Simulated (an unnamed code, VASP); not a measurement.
# One calculation of TiC, two programs

```
CELL_PARAMETERS angstrom
4.32783 0.00000 0.00000
0.00000 -4.32783 0.00000
0.00000 0.00000 -4.32783
ATOMIC_POSITIONS crystal
Ti 0.00000 0.00000 0.00000
Ti 0.50000 0.50000 0.00000
Ti 0.50000 0.00000 0.50000
Ti 0.00000 0.50000 0.50000
C 0.50000 0.00000 0.00000
C 0.00000 0.50000 0.00000
C 0.00000 0.00000 0.50000
C 0.50000 0.50000 0.50000
```

Alike in both runs: functional r2SCAN; k mesh 8 × 8 × 8; occupations gaussian, width 0.1 eV; no spin polarisation.

The unnamed code relaxed the structure, and its values are those at the end. VASP's run is a single point on that final structure, the one shown.

|  | VASP | unnamed code |
| --- | --- | --- |
| version | VASP 6.6.1 | unnamed code |
| potentials or method | VASP PAW PBE potentials, release 64 (Ti_sv, C) | scalar-relativistic, plane waves, PAW |
| plane-wave cutoff (eV) | 660 | 500 |
| valence electrons in the cell | 64 | 64 |

|  | VASP | unnamed code | unnamed code less VASP |
| --- | --- | --- | --- |
| gap on the k mesh at the Fermi level (eV) | none | none | - |
| pressure (GPa) | 0.8 | 0.0 | -0.78 |

VASP's potentials were made for PBE, not for r2SCAN. A gap of «none» marks a metal or a gap that the smearing closes.

How long it took:

|  | unnamed code | VASP |
| --- | --- | --- |
| wall time | 25 s | not given |
| run on | 1 thread | 1 core |
| processor | AMD EPYC 7R43 (Zen 3) | virtual AMD Turin |
| launch command | `dft run input.yaml --threads 1 --pin off --max-ram 2560MiB --backend cpu --events-out ev --progress --plain --runs-dir out` | `mpirun -np 1 vasp_std > vasp.out` |

Each run was timed once on a shared host, so it is rough. The unnamed code's time covers its whole relaxation, of 2 steps. The unnamed code was a development build. These times show the scale of the cost.
